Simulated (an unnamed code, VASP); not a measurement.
One calculation of Zn5O, two programs

```
Zn O
1.0
     2.98547    0.00000    0.00000
    -1.49274    2.58550    0.00000
     0.00000    0.00000   14.22576
Zn O
5 1
Direct
  0.00000 0.00000 0.83634
  0.66667 0.33333 0.66780
  0.00000 0.00000 0.50000
  0.66667 0.33333 0.33220
  0.00000 0.00000 0.16366
  0.66667 0.33333 0.00000
```

Change from the starting cell: species swapped into the LiMg5 type (P-6m2, No. 187).

Alike in both runs: task relaxation of cell and atoms; functional PBE; k mesh 6 × 6 × 2; occupations gaussian, width 0.1 eV; collinear spin.

|  | VASP | unnamed code |
| --- | --- | --- |
| version | VASP 6.6.1 | unnamed code |
| potentials or method | VASP PAW PBE potentials, release 64 (Zn, O) | scalar-relativistic, plane waves, PAW |
| plane-wave cutoff (eV) | 600 | 420 |
| valence electrons in the cell | 66 | 66 |

|  | VASP | unnamed code | unnamed code less VASP |
| --- | --- | --- | --- |
| gap on the k mesh at the Fermi level, each at its own relaxed structure (eV) | none | none | - |
| net moment per atom (μB) | 0.00 | 0.00 | 0.000 |
| relaxed volume (Å³/atom) | 14.04 | 13.98 | -0.058 |
| relaxed length of the cell vector where the two differ most in proportion (Å) | 10.953 | 10.934 | -0.0183 |

A gap of «none» marks a metal or a gap that the smearing closes. The unnamed code's warnings: seeded moment not kept.

The k mesh is coarse, so the values compare programs but aren't converged. Noted on VASP's run: the volume moved by over 15 %.

How long it took:

|  | VASP | unnamed code |
| --- | --- | --- |
| wall time | not given | 5.8 min |
| run on | 1 core | 1 thread |
| processor | Intel Xeon 6975P-C (Granite Rapids) | Intel Xeon at 2.5 GHz (Skylake/Cascade Lake) |
| launch command | `mpirun -np 1 vasp_std > vasp.out` | `dft run input.yaml --threads 1 --pin off --max-ram 2560MiB --backend cpu --events-out ev --progress --plain --runs-dir out` |

Each run was timed once on a shared host, so it is rough. The unnamed code's time covers its whole relaxation, of 10 steps. The unnamed code was a development build. These times show the scale of the cost.
